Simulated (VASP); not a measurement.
Write the native input for VASP 6.6.1 that does the following.

```yaml
Task: single point
Functional: r2SCAN
Dispersion: D3(BJ)
Potentials_or_basis: VASP PAW PBE potentials, release 64 (C, H, O)
Cutoff: 520 eV
k_mesh: 1 × 1 × 1
Occupations: fermi-dirac, width 0.05 eV
Spin: no spin polarisation
Dipole_correction: no
Further_INCAR_settings: LREAL = Auto; ALGO = Normal; EDIFF = 1e-06; NBANDS = 89
```

System: H8C5O6.

```
C H O
1.0
     7.45544    0.00000    0.00000
     0.00000    7.45544    0.00000
     0.00000    0.00000    7.45544
C H O
10 16 12
Direct
  0.47933 0.01643 0.81271
  0.39440 0.05467 0.67830
  0.73501 0.30338 0.08417
  0.60447 0.29632 0.17664
  0.82385 0.80993 0.48401
  0.45237 0.58124 0.76142
  0.01675 0.88804 0.95068
  0.15162 0.39712 0.27994
  0.92563 0.35634 0.67164
  0.38355 0.81055 0.22435
  0.31171 0.11081 0.56918
  0.54004 0.97330 0.93891
  0.49355 0.30418 0.26717
  0.84333 0.31348 0.98969
  0.77156 0.56588 0.42039
  0.76606 0.94324 0.49777
  0.45679 0.34907 0.84764
  0.35587 0.67641 0.69973
  0.02841 0.65205 0.03271
  0.01099 0.95371 0.82031
  0.05432 0.61310 0.38238
  0.16230 0.31405 0.15902
  0.79754 0.23918 0.48255
  0.94587 0.49123 0.72676
  0.55179 0.66767 0.11476
  0.23695 0.80599 0.26783
  0.70744 0.68972 0.42102
  0.98698 0.77834 0.50522
  0.37636 0.43132 0.78654
  0.59295 0.63449 0.81897
  0.02829 0.70988 0.91721
  0.00471 0.96112 0.09368
  0.04055 0.54160 0.26198
  0.24345 0.37276 0.41497
  0.82335 0.36093 0.52704
  0.96503 0.21446 0.74163
  0.42977 0.64895 0.16800
  0.47624 0.94853 0.22039
```

The input as run:

POSCAR

```
H8C5O6
1.0
    7.4554390000      0.0000000000      0.0000000000
    0.0000000000      7.4554390000      0.0000000000
    0.0000000000      0.0000000000      7.4554390000
C H O
10 16 12
Direct
    0.4793279108      1.0164257262      0.8127086815
    0.3943966278      1.0546662645      0.6782967442
    0.7350070197      0.3033758307      0.0841667406
    0.6044714470      0.2963205788      0.1766361444
    0.8238549065      0.8099321851      0.4840090570
    0.4523677278      0.5812400853      0.7614172687
    0.0167528700      0.8880362377      0.9506750709
    0.1516208502      0.3971194721      0.2799432736
    0.9256329507      0.3563438719      0.6716438831
    0.3835454894      0.8105491843      0.2243462793
    0.3117053201      1.1108131929      0.5691817745
    0.5400352682      0.9733028464      0.9389118468
    0.4935457188      0.3041806123      0.2671740725
    0.8433306208      0.3134758396     -0.0103146173
    0.7715575166      0.5658821701      0.4203910729
    0.7660581758      0.9432442543      0.4977708221
    0.4567940265      0.3490740116      0.8476362022
    0.3558744160      0.6764055074      0.6997307603
    0.0284087899      0.6520474515      1.0327091403
    0.0109852686      0.9537064149      0.8203138675
    0.0543227568      0.6130960229      0.3823785561
    0.1622976192      0.3140525997      0.1590248408
    0.7975385487      0.2391810865      0.4825470371
    0.9458732075      0.4912252652      0.7267580085
    0.5517850793      0.6676736273      0.1147618537
    0.2369545241      0.8059887553      0.2678313108
    0.7074432505      0.6897246426      0.4210214851
    0.9869841333      0.7783445079      0.5052150517
    0.3763561073      0.4313226894      0.7865398671
    0.5929496573      0.6344898000      0.8189725649
    0.0282880726      0.7098844213      0.9172095701
    0.0047079723      0.9611238185      1.0936847582
    0.0405475788      0.5416045923      0.2619832313
    0.2434464288      0.3727614162      0.4149722102
    0.8233452115      0.3609311269      0.5270380456
    0.9650270091      0.2144608788      0.7416330547
    0.4297667783      0.6489490424      0.1679981554
    0.4762429147      0.9485289867      0.2203894365
```

INCAR.step1

```
SYSTEM = H8C5O6
PREC     = Accurate       ! precision mode
ENCUT    = 520            ! plane-wave cutoff, eV
ISMEAR   = -1             ! smearing method
SIGMA    = 0.05           ! smearing width, eV
LREAL    = Auto         
LASPH    = .TRUE.         ! aspherical terms in the spheres
NELM     = 80             ! most SCF steps
NBANDS   = 89             ! bands
GGA      = PE             ! functional
ALGO     = Normal         ! electronic algorithm
EDIFF    = 1E-4           ! SCF threshold, eV
LWAVE    = .TRUE.         ! write WAVECAR
LCHARG   = .FALSE.        ! write CHGCAR
```

INCAR.step2

```
SYSTEM = H8C5O6
PREC     = Accurate       ! precision mode
ENCUT    = 520            ! plane-wave cutoff, eV
EDIFF    = 1E-6           ! SCF threshold, eV
ISMEAR   = -1             ! smearing method
SIGMA    = 0.05           ! smearing width, eV
LREAL    = Auto         
LASPH    = .TRUE.         ! aspherical terms in the spheres
NELM     = 80             ! most SCF steps
ALGO     = Normal         ! electronic algorithm
ISIF     = 2              ! what is computed and relaxed
LWAVE    = .FALSE.        ! write WAVECAR
LCHARG   = .FALSE.        ! write CHGCAR
METAGGA  = R2SCAN         ! meta-GGA
LMIXTAU  = .TRUE.       
IVDW     = 12             ! dispersion correction
VDW_S6   = 1.0          
VDW_S8   = 0.78981345   
VDW_A1   = 0.49484001   
VDW_A2   = 5.73083694   
NBANDS   = 89             ! bands
ISTART   = 1
```

KPOINTS

```
regular mesh
0
G
  1 1 1
  0 0 0
```

Potentials or basis: VASP PAW PBE potentials, release 64 (C, H, O).

Command:

```bash
$ cat potpaw_PBE.64/C/POTCAR potpaw_PBE.64/H/POTCAR potpaw_PBE.64/O/POTCAR > POTCAR
$ cp INCAR.step1 INCAR
$ mpirun -np 1 vasp_gam > vasp.out
$ cp INCAR.step2 INCAR
$ mpirun -np 1 vasp_gam > vasp.out
```

It gave:

```json
{
 "Pressure": "-0.7 GPa",
 "Largest force": "3.792 eV/Å",
 "Band gap on the k mesh": "4.69 eV",
 "Dispersion energy per atom": "-0.028 eV"
}
```

Caveat: the k points lie up to 0.84 Å⁻¹ apart; the atoms stand as in a frame of molecular dynamics; the PAW data sets were made with another functional, which shifts forces and pressure a little.

Wall time 2.7 min on 1 thread of Intel(R) Xeon(R) Platinum 8488C (Sapphire Rapids), on a shared host, peak memory 0.46 GiB.
